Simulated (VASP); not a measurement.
## ZrO2: vibrations by perturbation theory with PBEsol

The system is ZrO2.

```
CELL_PARAMETERS angstrom
3.57000 0.00000 0.00000
0.00000 3.57000 0.00000
0.00000 0.00000 5.13843
ATOMIC_POSITIONS crystal
Zr 0.00000 0.00000 0.00000
Zr 0.50000 0.50000 0.50000
O 0.00000 0.50000 0.20519
O 0.00000 0.50000 0.70519
O 0.50000 0.00000 0.29481
O 0.50000 0.00000 0.79481
```

```
Program                : VASP 6.6.1
Task                   : vibrations by perturbation theory
Functional             : PBEsol
Potentials or basis    : VASP PAW PBE potentials, release 64 (Zr_sv, O)
Cutoff                 : 600 eV
k mesh                 : 6 × 6 × 6
Occupations            : gaussian, width 0.01 eV
Spin                   : no spin polarisation
Dipole correction      : no
Further INCAR settings : ALGO = Normal; EDIFF = 1e-08; NBANDS = 33; IBRION = 8; NSW = 1
```

```
Electronic dielectric tensor (diagonal)                 : 5.79, 5.79, 5.24
Born charges (mean of the diagonal)                     : Zr +5.52; O -2.76 e
Highest phonon frequency at Γ, LO-TO splitting left out : 655 cm⁻¹
```

Phonon frequencies in cm⁻¹ (negative: imaginary):
```
              q point                                                        frequencies
(0.000, 0.000, 0.000)  0 0 0 137 137 141 141 275 318 337 446 446 455 455 596 649 649 655
```

Electronic dielectric tensor:
```
5.79 0.00 0.00
0.00 5.79 0.00
0.00 0.00 5.24
```

Born effective charge tensors (e):
atom 1, Zr
```
5.75 0.00 0.00
0.00 5.75 0.00
0.00 0.00 5.04
```
atom 2, Zr
```
5.75 0.00 0.00
0.00 5.75 0.00
0.00 0.00 5.04
```
atom 3, O
```
-2.17  0.00  0.00
 0.00 -3.59  0.00
 0.00  0.00 -2.52
```
atom 4, O
```
-3.59  0.00  0.00
 0.00 -2.17  0.00
 0.00  0.00 -2.52
```
atom 5, O
```
-2.17  0.00  0.00
 0.00 -3.59  0.00
 0.00  0.00 -2.52
```
atom 6, O
```
-3.59  0.00  0.00
 0.00 -2.17  0.00
 0.00  0.00 -2.52
```

Wall time 66 min on 1 thread of Oxide Virtual Turin-like Processor (shared host), peak memory 0.59 GiB.

Caveat: the cell stands under pressure or tension, which shifts response properties.
